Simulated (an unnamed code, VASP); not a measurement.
**One calculation of Ti4O5, two programs**

```
Ti O
1.0
    -3.10838    3.10838    2.06155
     3.10838   -3.10838    2.06155
     3.10838    3.10838   -2.06155
Ti O
4 5
Direct
  0.60705 0.21536 0.82241
  0.21536 0.39295 0.60831
  0.78464 0.60705 0.39169
  0.39295 0.78464 0.17759
  0.90809 0.30756 0.21565
  0.30756 0.09191 0.39947
  0.69244 0.90809 0.60053
  0.09191 0.69244 0.78435
  0.50000 0.50000 0.00000
```

Change from the starting cell: strain -0.050 along x and y, +0.000 along z, atoms carried along.

Alike in both runs: task single point; functional PBEsol; k mesh 12 × 12 × 12; occupations gaussian, width 0.15 eV; no spin polarisation.

|  | VASP | unnamed code |
| --- | --- | --- |
| version | VASP 6.6.1 | unnamed code |
| potentials or method | VASP PAW PBE potentials, release 64 (Ti_sv, O) | scalar-relativistic, plane waves, PAW |
| plane-wave cutoff (eV) | 520 | 420 |
| valence electrons in the cell | 78 | 78 |

The unnamed code gave:

| Item | Value |
| --- | --- |
| gap on the k mesh at the Fermi level (eV) | none |
| pressure (GPa) | 34.1 |
| traceless stress, the component that is largest in VASP (GPa) | -23.57 |
| rms of the force components (eV/Å) | 0.458 |

Question: Which values does VASP return?

Answer: gap on the k mesh at the Fermi level (eV): none; pressure (GPa): 35.1; traceless stress, the component that is largest in VASP (GPa): -23.94; rms of the force components (eV/Å): 0.472.

VASP's potentials were made for PBE, not for PBEsol. Atom by atom the forces differ by 0.014 eV/Å (rms over components). A gap of «none» marks a metal or a gap that the smearing closes. Both programs put the cell under a high pressure, so it lies far from rest at this level. The functional is the same, so the differences come from potentials, cutoffs and numerics.

Cost of the runs:

|  | VASP | unnamed code |
| --- | --- | --- |
| wall time | not given | 25 s |
| run on | 1 core | 2 threads |
| processor | Intel Xeon 6975P-C (Granite Rapids) | Arm Neoverse V2 |
| launch command | `mpirun -np 1 vasp_std > vasp.out` | `dft run input.yaml --threads 2 --pin off --max-ram 5120MiB --backend cpu --events-out ev --progress --plain --runs-dir out` |

Each time is that of a single run on a shared host, so it is rough. A run may also have computed things that aren't shown. The unnamed code was a development build. These times show the scale of the cost.
